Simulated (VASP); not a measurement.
# Pd (Fm-3m) in VASP: further runs

Runs on Pd. Level: LDA. Tasks: single point, relaxation of cell and atoms.

All numbers are computed with VASP 6.6.1; they aren't measurements. Logs are shortened: lines on timing, memory, paths and dates and some standing lists are left out, and cuts for length are marked.

**1. The cell of the first run**

Symmetry: Fm-3m, No. 225, cubic system. The conventional cell has a = 3.846 Å, b = 3.846 Å, c = 3.846 Å, α = 90.00°, β = 90.00°, γ = 90.00°. Within 3.6 Å of Pd (site symmetry m-3m) lie 12 Pd at 2.72 Å.

**2. Single point, LDA**

INCAR

```
SYSTEM = Pd
  PREC = Accurate
  ENCUT = 500
  EDIFF = 1E-6
  ISMEAR = 0
  SIGMA = 0.1
  LREAL = .FALSE.
  LASPH = .TRUE.
  NELM = 120
  ALGO = Normal
  ISIF = 2
  LWAVE = .FALSE.
  LCHARG = .FALSE.
  GGA = CA
  NBANDS = 11
  GGA_COMPAT = .FALSE.
```

KPOINTS

```
regular mesh
0
G
  8 8 8
  0 0 0
```

POSCAR

```
Pd
1.0
    0.0000000000      1.9227552154      1.9227552154
    1.9227552154      0.0000000000      1.9227552154
    1.9227552154      1.9227552154      0.0000000000
Pd
1
Direct
    0.0000000000      0.0000000000      0.0000000000
```

Potentials or basis: VASP PAW LDA potentials, release 64 (Pd).

On the command line:

```bash
$ cat potpaw_LDA.64/Pd/POTCAR > POTCAR
$ mpirun -np 1 vasp_std > vasp.out
```

OUTCAR:

```text
SYSTEM = Pd
   PREC = Accurate
   ENCUT = 500
   EDIFF = 1E-6
   ISMEAR = 0
   LREAL = .FALSE.
   LASPH = .TRUE.
   NELM = 120
   ISIF = 2
   GGA = CA

 ion  position               nearest neighbor table
   1  0.000  0.000  0.000-

  LATTYP: Found a face centered cubic cell.
 ALAT       =     3.8455104308

  Lattice vectors:

 A1 = (   0.0000000000,   1.9227552154,   1.9227552154)
 A2 = (   1.9227552154,   0.0000000000,   1.9227552154)
 A3 = (   1.9227552154,   1.9227552154,   0.0000000000)

Analysis of symmetry for initial positions (statically):
=====================================================================
 Subroutine PRICEL returns:
 Original cell was already a primitive cell.

 Routine SETGRP: Setting up the symmetry group for a
 face centered cubic supercell.

 Subroutine GETGRP returns: Found 48 space group operations
 (whereof 48 operations were pure point group operations)
 out of a pool of 48 trial point group operations.

The static configuration has the point symmetry O_h .

Analysis of symmetry for dynamics (positions and initial velocities):
=====================================================================
 Subroutine PRICEL returns:
 Original cell was already a primitive cell.

 Routine SETGRP: Setting up the symmetry group for a
 face centered cubic supercell.

 Subroutine GETGRP returns: Found 48 space group operations
 (whereof 48 operations were pure point group operations)
 out of a pool of 48 trial point group operations.

The dynamic configuration has the point symmetry O_h .

 Subroutine INISYM returns: Found 48 space group operations
 (whereof 48 operations are pure point group operations),
 and found     1 'primitive' translations

----------------------------------------------------------------------------------------

                                     Primitive cell

  volume of cell :      14.2168

  direct lattice vectors                    reciprocal lattice vectors
     0.000000000  1.922755215  1.922755215    -0.260043502  0.260043502  0.260043502
     1.922755215  0.000000000  1.922755215     0.260043502 -0.260043502  0.260043502
     1.922755215  1.922755215  0.000000000     0.260043502  0.260043502 -0.260043502

  length of vectors
     2.719186503  2.719186503  2.719186503     0.450408558  0.450408558  0.450408558

  position of ions in fractional coordinates (direct lattice)
     0.000000000  0.000000000  0.000000000

  ion indices of the primitive-cell ions
   primitive index   ion index
                 1           1

----------------------------------------------------------------------------------------

 KPOINTS: regular mesh

Automatic generation of k-mesh.
 Grid dimensions read from file:
 generate k-points for:    8    8    8

 Generating k-lattice:

  Cartesian coordinates                     Fractional coordinates (reciprocal lattice)
    -0.032505438  0.032505438  0.032505438     0.125000000  0.000000000  0.000000000
     0.032505438 -0.032505438  0.032505438     0.000000000  0.125000000  0.000000000
     0.032505438  0.032505438 -0.032505438     0.000000000  0.000000000  0.125000000

  Length of vectors
     0.056301070  0.056301070  0.056301070

  Shift w.r.t. Gamma in fractional coordinates (k-lattice)
     0.000000000  0.000000000  0.000000000

 Subroutine IBZKPT returns following result:
 ===========================================

 Found     29 irreducible k-points:

 Following reciprocal coordinates:
            Coordinates               Weight
  0.000000  0.000000  0.000000      1.000000
  0.125000  0.000000  0.000000      8.000000
  0.250000  0.000000  0.000000      8.000000
  0.375000  0.000000  0.000000      8.000000
  0.500000  0.000000  0.000000      4.000000
  0.125000  0.125000  0.000000      6.000000
[... 16 lines left out ...]
  0.500000  0.250000  0.125000     48.000000
 -0.375000  0.250000  0.125000     24.000000
 [... further k-points ...]
   k-points           NKPTS =     29   k-points in BZ     NKDIM =     29   number of bands    NBANDS=     11
   number of dos      NEDOS =    301   number of ions     NIONS =      1
   total plane-waves  NPLWV =   8000
   dimension x,y,z NGX =    20 NGY =   20 NGZ =   20
   dimension x,y,z NGXF=    40 NGYF=   40 NGZF=   40
   ions per type =               1
   NGX,Y,Z   is equivalent  to a cutoff of  12.23, 12.23, 12.23 a.u.
   NGXF,Y,Z  is equivalent  to a cutoff of  24.46, 24.46, 24.46 a.u.
 SYSTEM =  Pd
   PREC   = accura    normal or accurate (medium, high low for compatibility)
   ISTART =      0    job   : 0-new  1-cont  2-samecut
   ICHARG =      2    charge: 1-file 2-atom 10-const
   ISPIN  =      1    spin polarized calculation?
   LNONCOLLINEAR =      F non collinear calculations
   LSORBIT =      F    spin-orbit coupling
   LASPH  =      T    aspherical Exc in radial PAW
   ENCUT  =  500.0 eV  36.75 Ry    6.06 a.u.   4.96  4.96  4.96*2*pi/ulx,y,z
   NELM   =    120;   NELMIN=  2; NELMDL= -5     # of ELM steps
   EDIFF  = 0.1E-05   stopping-criterion for ELM
   LREAL  =      F    real-space projection
   EDIFFG = 0.1E-04   stopping-criterion for IOM
   NSW    =      0    number of steps for IOM
   IBRION =     -1    ionic relax: 0-MD 1-quasi-New 2-CG
   NFREE  =      0    steps in history (QN), initial steepest desc. (CG)
   ISIF   =      2    stress and relaxation
   ISYM   =      2    0-nonsym 1-usesym 2-fastsym
   POTIM  = 0.5000    time-step for ionic-motion
   TEBEG  =    0.0;   TEEND  =   0.0 temperature during run
   PSTRESS=    0.0 pullay stress
   NELECT =      10.0000    total number of electrons
   NUPDOWN=      -1.0000    fix difference up-down
   EMIN   =  10.00;   EMAX   =-10.00  energy-range for DOS
   EFERMI =   0.00;   METHOD = LEGACY
   ISMEAR =     0;   SIGMA  =   0.10  broadening in eV -4-tet -1-fermi 0-gaus
   EFERMI_NEDOS =   21; number of points for ismear=-14 and -15
   IALGO  =     38    algorithm
   IMIX   =      4    mixing-type and parameters
     AMIX     =   0.40;   BMIX     =  1.00
     AMIX_MAG =   1.60;   BMIX_MAG =  1.00
  volume/ion in A,a.u.               =      14.22        95.94
  Fermi-wavevector in a.u.,A,eV,Ry     =   1.455931  2.751311 28.840752  2.119735
  Thomas-Fermi vector in A             =   2.572908
   LORBIT       =      0    0 simple, 1 ext, 2 COOP (PROOUT), +10 PAW based schemes
   GGA     = CA    functional components
   LHFCALC =     F    Hartree Fock is set to
   AEXX    =    0.0000 exact exchange contribution
   IVDW    =     0    specifies the selected vdW correction
   LEPSILON=     F    determine dielectric tensor
   LRPA    =     F    only Hartree local field effects (RPA)
 non-spin polarized calculation
 Gauss-broadening in eV      SIGMA  =   0.10
  energy-cutoff  :      500.00
  volume of cell :       14.22
 maximum number of plane-waves:       371
   NGX =  9   NGY =  9   NGZ =  9

 number of electron      10.0000005 magnetization

 Free energy of the ion-electron system (eV)
  ---------------------------------------------------
  ext. energy  EPLUGINS =         0.00000000
  ---------------------------------------------------
  free energy    TOTEN  =        -6.47253171 eV

  energy without entropy =       -6.46004477  energy(sigma->0) =       -6.46628824

 E-fermi :  10.3494     XC(G=0): -13.7381

 val. band max:       10.3039357683   @ k =  -0.3750   0.3750   0.1250
 cond. band min:      10.3603594263   @ k =   0.5000   0.2500   0.0000
 fundamental gap:      0.0564236581
 Fermi energy:        10.3494476248

 k-point     1 :       0.0000    0.0000    0.0000
  band No.  band energies     occupation
      1       2.7081      2.00000
      2       7.2282      2.00000
      3       7.2282      2.00000
      4       7.2282      2.00000
      5       8.9713      2.00000
      6       8.9713      2.00000
      7      27.3748      0.00000
      8      32.3009      0.00000
      9      32.3009      0.00000
     10      32.3009      0.00000
     11      35.9807      0.00000

 k-point     2 :       0.1250    0.0000    0.0000
  band No.  band energies     occupation
      1       3.2739      2.00000
      2       7.0443      2.00000
      3       7.4122      2.00000
      4       7.4122      2.00000
      5       8.8972      2.00000
      6       8.8972      2.00000
      7      27.9076      0.00000
      8      29.6204      0.00000
      9      32.9906      0.00000
     10      32.9906      0.00000
     11      36.0184      0.00000

 k-point     3 :       0.2500    0.0000    0.0000
  band No.  band energies     occupation
      1       4.4444      2.00000
      2       7.1717      2.00000
      3       7.5421      2.00000
      4       7.5421      2.00000
      5       9.1254      2.00000
      6       9.1254      2.00000
      7      25.0183      0.00000
      8      28.5250      0.00000
      9      34.2541      0.00000
     10      34.2541      0.00000
     11      35.9246      0.00000

 k-point     4 :       0.3750    0.0000    0.0000
  band No.  band energies     occupation
      1       4.6974      2.00000
      2       7.3109      2.00000
      3       7.3109      2.00000
      4       9.1946      2.00000
      5       9.8663      2.00000
      6       9.8663      2.00000
      7      20.4854      0.00000
      8      27.3382      0.00000
      9      32.6271      0.00000
     10      32.6271      0.00000
     11      35.9965      0.00000

 k-point     5 :       0.5000    0.0000    0.0000
  band No.  band energies     occupation
      1       4.6055      2.00000
      2       7.1790      2.00000
      3       7.1790      2.00000
      4      10.2637      1.77466
      5      10.2637      1.77466
      6      11.0952      0.00000
      7      17.8136      0.00000
      8      26.7518      0.00000
      9      31.5178      0.00000
     10      31.5178      0.00000
     11      36.0056      0.00000
[... 211 lines left out ...]
 k-point    21 :       0.5000    0.5000    0.0000
  band No.  band energies     occupation
      1       4.5010      2.00000
      2       4.8075      2.00000
      3      10.2393      1.88073
      4      10.6015      0.00036
      5      10.6015      0.00036
      6      13.4871      0.00000
      7      21.3605      0.00000
      8      23.5017      0.00000
      9      23.5017      0.00000
     10      32.3038      0.00000
     11      32.5143      0.00000

 k-point    22 :       0.3750    0.2500    0.1250
  band No.  band energies     occupation
      1       5.4847      2.00000
      2       6.1372      2.00000
      3       7.2714      2.00000
      4       8.6007      2.00000
      5       8.8004      2.00000
      6      10.5472      0.00517
      7      25.5335      0.00000
      8      26.4454      0.00000
      9      29.8341      0.00000
     10      32.4280      0.00000
     11      35.8830      0.00000

 k-point    23 :       0.5000    0.2500    0.1250
  band No.  band energies     occupation
      1       5.6577      2.00000
      2       6.5857      2.00000
      3       7.0155      2.00000
      4       8.4043      2.00000
      5       9.7141      2.00000
      6      12.7852      0.00000
      7      21.1670      0.00000
      8      25.6389      0.00000
      9      27.8163      0.00000
     10      32.5951      0.00000
     11      36.1559      0.00000

 k-point    24 :      -0.3750    0.2500    0.1250
  band No.  band energies     occupation
      1       5.5947      2.00000
      2       6.3788      2.00000
      3       7.6377      2.00000
      4       8.1581      2.00000
      5      10.1137      1.99914
      6      15.1709      0.00000
      7      17.8165      0.00000
      8      26.1440      0.00000
      9      26.4773      0.00000
     10      31.5936      0.00000
     11      36.0278      0.00000

 [... further k-points ...]

------------------------ aborting loop because EDIFF is reached ----------------------------------------

  FORCE on cell =-STRESS in cart. coord.  units (eV):
  Direction    XX          YY          ZZ          XY          YZ          ZX
  --------------------------------------------------------------------------------------
  -------------------------------------------------------------------------------------
  Total        0.0198764      0.0198764      0.0198764      0.0000000      0.0000000      0.0000000
  in kB        2.2399872      2.2399872      2.2399872      0.0000000      0.0000000      0.0000000
  external PRESSURE =       2.2399872 kB  Pullay stress =       0.0000000 kB

 VOLUME and BASIS-vectors are now :
 -----------------------------------------------------------------------------
  energy-cutoff  :      500.00
  volume of cell :       14.22
      direct lattice vectors                 reciprocal lattice vectors
     0.000000000  1.922755215  1.922755215    -0.260043502  0.260043502  0.260043502
     1.922755215  0.000000000  1.922755215     0.260043502 -0.260043502  0.260043502
     1.922755215  1.922755215  0.000000000     0.260043502  0.260043502 -0.260043502

 POSITION                                       TOTAL-FORCE (eV/Angst)
 -----------------------------------------------------------------------------------
      0.00000      0.00000      0.00000         0.000000      0.000000      0.000000
 -----------------------------------------------------------------------------------
    total drift:                                0.000000      0.000000      0.000000

  FREE ENERGIE OF THE ION-ELECTRON SYSTEM (eV)
  ---------------------------------------------------
  free  energy   TOTEN  =        -6.4725317113 eV

  energy  without entropy=       -6.4600447742  energy(sigma->0) =       -6.46628824
```

Run time: 7 s. Hardware: 1 thread of Intel Xeon 8259CL, shared host; peak memory 0.12 GiB.

Results:

| Item | Value |
| --- | --- |
| Free energy | -6.4725 eV |
| Pressure | 0.2 GPa |
| Band gap on the k mesh | zero (bands 5 and 6 overlap by 1.71 eV) |

(Part 1 of 2 ends here.)

The gap in the log of VASP goes by the Fermi energy; the results here count the filled bands.